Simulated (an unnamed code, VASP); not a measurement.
## Se: VASP beside the unnamed code

```xyz
6
Lattice="6.1190 0.0000 0.0000 -3.0595 5.2992 0.0000 0.0000 0.0000 4.3003" Properties=species:S:1:pos:R:3 pbc="T T T"
Se    0.0000    0.0000    0.0000
Se    3.0595    0.0000    2.1502
Se    1.5298    2.6496    2.1502
Se   -1.5298    2.6496    2.1502
Se    0.0000    3.5328    0.0000
Se    3.0595    1.7664    0.0000
```

Alike in both runs: functional PBE; k mesh 3 × 3 × 4; occupations gaussian, width 0.1 eV; no spin polarisation.

The unnamed code relaxed the structure, and its values are those at the end. VASP's run is a single point on that final structure, the one shown.

|  | VASP | unnamed code |
| --- | --- | --- |
| version | VASP 6.6.1 | unnamed code |
| potentials or method | VASP PAW PBE potentials, release 64 (Se), cutoff 500 eV | scalar-relativistic, plane waves, PAW |
| valence electrons in the cell | 36 | 96 |

```tsv
	VASP	unnamed code	unnamed code less VASP
gap on the k mesh at the Fermi level (eV)	none	none	-
pressure (GPa)	0.0	0.0	0.00
```

A gap of «none» marks a metal or a gap that the smearing closes. With one functional, cell and mesh, what is left measures potentials, basis and numerics. VASP's potentials hold 36 valence electrons a cell and the unnamed code's 96, so a difference there can come from the potentials and not from the codes.

The k mesh is coarse, so the values compare programs but aren't converged.

Cost of the runs:

|  | VASP | unnamed code |
| --- | --- | --- |
| wall time | not given | 62 s |
| run on | 1 core | 1 thread |
| processor | Intel Xeon 8259CL | Arm Neoverse N1 |
| launch command | `mpirun -np 1 vasp_std > vasp.out` | `dft run input.yaml --threads 1 --pin off --max-ram 2560MiB --backend cpu --events-out ev --progress --plain --runs-dir out` |

Each run was timed once on a host shared with other jobs, which can slow it. The unnamed code's time covers its whole relaxation, of 6 steps. The unnamed code was a development build. These times show the scale of the cost.
